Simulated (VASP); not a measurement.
Here is a VASP 6.6.1 calculation.

The input INCAR:

```
SYSTEM = Si
ALGO     = Normal         ! electronic algorithm
EDIFF    = 1E-6           ! SCF threshold, eV
ENCUT    = 520            ! plane-wave cutoff, eV
GGA      = PE             ! functional
ISIF     = 2              ! what is computed and relaxed
ISMEAR   = 0              ! smearing method
LASPH    = .True.         ! aspherical terms in the spheres
LCHARG   = .False.        ! write CHGCAR
LREAL    = .False.        ! projectors in reciprocal space
LWAVE    = .False.        ! write WAVECAR
NBANDS   = 26             ! bands
NELM     = 80             ! most SCF steps
PREC     = Accurate       ! precision mode
SIGMA    = 0.1            ! smearing width, eV
```

The input KPOINTS:

```
k-points
0
Gamma
  6 6 2
  0 0 0
```

POSCAR

```
Si
1.0
    4.2590119601      0.0000000026      0.0000000000
   -2.1295059823      3.6884125512      0.0000000000
    0.0000000000      0.0000000000      7.9189847652
Si
8
Direct
    0.0000000000      0.0000000000      0.2500000000
    0.0000000000      0.0000000000      0.7500000000
    0.3333333333      0.6666666667      0.5740560285
    0.6666666667      0.3333333333      0.0740560285
    0.6666666667      0.3333333333      0.4259439715
    0.3333333333      0.6666666667      0.9259439715
    0.3333333333      0.6666666667      0.2500000000
    0.6666666667      0.3333333333      0.7500000000
```

Potentials or basis: VASP PAW PBE potentials, release 64 (Si).

Launch:

```console
$ cat potpaw_PBE.64/Si/POTCAR > POTCAR
$ mpirun -np 1 vasp_std > vasp.out
```

Predict the pressure.

-0.1 GPa.

What does it give for the band gap on the k mesh?

Zero (bands 16 and 17 overlap by 2.11 eV).

Stress tensor (GPa, compression positive):
```
-0.18  0.00  0.00
 0.00 -0.18  0.00
 0.00  0.00  0.19
```

Caveat: the k points lie up to 0.40 Å⁻¹ apart, too coarse for converged energies and pressures of a metal.

The PBE single point behind this (8 atoms in its input) needed 31 s of wall time on one MPI rank of AMD EPYC 9R45 (Zen 5). The host was shared with other jobs.
